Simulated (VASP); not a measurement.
A run of VASP 6.6.1 is set up as follows.

File POSCAR:

```
CaO
1.0
    0.0000000000      2.3975501188      2.3975501188
    2.3975501188      0.0000000000      2.3975501188
    2.3975501188      2.3975501188      0.0000000000
Ca O
1 1
Direct
    0.0000000000      0.0000000000      0.0000000000
    0.5000000000      0.5000000000      0.5000000000
```

File INCAR.step1:

```
PREC = Accurate ; ENCUT = 660
ISMEAR = 0 ; SIGMA = 0.01
LREAL = False ; LASPH = True
NELM = 120 ; NBANDS = 15
GGA = PE ; ALGO = Normal
EDIFF = 1E-5 ; LWAVE = True
LCHARG = False ; GGA_COMPAT = False
```

The input INCAR.step2:

```
PREC = Accurate ; ENCUT = 660
EDIFF = 1E-6 ; ISMEAR = 0
SIGMA = 0.01 ; LREAL = False
LASPH = True ; NELM = 120
ALGO = Normal ; ISIF = 2
LWAVE = False ; LCHARG = False
METAGGA = R2SCAN ; LMIXTAU = True
NBANDS = 15 ; ISTART = 1
GGA_COMPAT = False
```

File KPOINTS:

```
regular mesh
0
Gamma
  4 4 4
```

Potentials or basis: VASP PAW PBE potentials, release 64 (Ca_sv, O).

The run is started by

```console
$ cat potpaw_PBE.64/Ca_sv/POTCAR potpaw_PBE.64/O/POTCAR > POTCAR
$ cp INCAR.step1 INCAR
$ mpirun -np 1 vasp_std > vasp.out
$ cp INCAR.step2 INCAR
$ mpirun -np 1 vasp_std > vasp.out
```

(1) Estimate the pressure.

(2) Estimate the band gap on the k mesh.

## Answers

(1) 0.9 GPa.

(2) 4.18 eV (least direct gap 4.56 eV).

Caveat: the k points lie up to 0.57 Å⁻¹ apart; the PAW data sets were made with another functional, which shifts forces and pressure a little.

Run time: the r2SCAN single point behind this (2 atoms in its input) took 28 s of wall time on one MPI rank of Intel Xeon 8481C. The host was shared, so the time is rough.
